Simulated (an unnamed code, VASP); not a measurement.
# MgZn5O6 in VASP and in the unnamed code

```xyz
12
Lattice="2.2930 -6.8789 0.0000 2.2930 6.8789 0.0000 0.0000 0.0000 4.5859" Properties=species:S:1:pos:R:3 pbc="T T T"
Mg    0.0000    0.0000    0.0000
Zn    2.2930   -2.2930    0.0000
Zn    2.2930    2.2930    0.0000
Zn    2.2930    4.5859    2.2930
Zn    2.2930    0.0000    2.2930
Zn    2.2930   -4.5859    2.2930
O     0.0000    0.0000    2.2930
O     2.2930    2.2930    2.2930
O     2.2930   -2.2930    2.2930
O     2.2930    0.0000    0.0000
O     2.2930   -4.5859    0.0000
O     2.2930    4.5859    0.0000
```

Alike in both runs: task relaxation of cell and atoms; functional PBE; k mesh 4 × 4 × 4; occupations gaussian, width 0.1 eV; no spin polarisation.

|  | VASP | unnamed code |
| --- | --- | --- |
| version | VASP 6.6.1 | unnamed code |
| potentials or method | VASP PAW PBE potentials, release 64 (Mg, Zn, O), cutoff 600 eV | scalar-relativistic, plane waves, PAW |
| valence electrons in the cell | 98 | 106 |

```csv
,VASP,unnamed code,unnamed code less VASP
"gap on the k mesh at the Fermi level, each at its own relaxed structure (eV)",0.96,0.99,+0.030
relaxed volume (Å³/atom),10.07,10.07,0.000
relaxed cell length with the largest relative difference (Å),6.827,6.830,+0.0026
```

VASP's potentials hold 98 valence electrons a cell and the unnamed code's 106, so a difference there can come from the potentials and not from the codes.

Noted on VASP's run: the volume moved by over 15 %.

Cost of the runs:

|  | VASP | unnamed code |
| --- | --- | --- |
| wall time | not given | 267 s |
| run on | 1 core | 1 thread |
| processor | Intel Xeon 6975P-C (Granite Rapids) | Intel Xeon at 2.5 GHz (Skylake/Cascade Lake) |
| launch command | `mpirun -np 1 vasp_std > vasp.out` | `dft run input.yaml --threads 1 --pin off --max-ram 2560MiB --backend cpu --events-out ev --progress --plain --runs-dir out` |

Each run was timed once on a host shared with other jobs, which can slow it. The unnamed code's time covers its whole relaxation, of 8 steps. The unnamed code was a development build. These times show the scale of the cost.
